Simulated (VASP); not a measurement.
A run of VASP 6.6.1 is set up as follows.

File INCAR:

```
SYSTEM = SnO
PREC = Accurate
ENCUT = 1340
EDIFF = 1E-6
ISMEAR = 0
SIGMA = 0.01
LREAL = .FALSE.
LASPH = .TRUE.
NELM = 120
ALGO = Normal
ISIF = 2
LWAVE = .FALSE.
LCHARG = .FALSE.
GGA = PS
IVDW = 12
NBANDS = 28
GGA_COMPAT = .FALSE.
```

KPOINTS

```
Automatic mesh
0
G
  6 4 6
  0 0 0
```

Contents of POSCAR:

```
SnO
1.0
    3.2977055440      0.0000000000      0.0000000000
    0.0000000000      5.6037217297      0.0000000000
    0.0000000000      0.0000000000      3.6381645132
Sn O
2 2
Direct
    0.0000000000      0.2421948285      0.5420065171
    0.5000000000      0.7578051715      0.0420065171
    0.0000000000      0.8769242413      0.7079944829
    0.5000000000      0.1230757587      0.2079944829
```

Potentials or basis: VASP PAW PBE potentials, release 64 (Sn_d, O_h).

Run with:

```sh
$ cat potpaw_PBE.64/Sn_d/POTCAR potpaw_PBE.64/O_h/POTCAR > POTCAR
$ mpirun -np 1 vasp_std > vasp.out
```

Task: What does it give for the band gap on the k mesh?

Result: 1.14 eV (least direct gap 1.76 eV).

Task: Estimate the dispersion energy per atom.

Result: -0.224 eV.

Task: What does it give for the pressure?

Result: 0.2 GPa.

Stress tensor (GPa, compression positive):
```
0.20 0.00 0.00
0.00 0.29 0.00
0.00 0.00 0.10
```

Caveat: the PAW data sets were made with another functional, which shifts forces and pressure a little; spin-orbit coupling is left out, which moves the levels of the heavy elements. A k mesh can miss the band edges.

The PBEsol+D3(BJ) single point behind this (4 atoms in its input) needed 4.3 min (wall time) on one MPI rank of AMD EPYC 7R43 (Zen 3). The host was shared with other jobs.
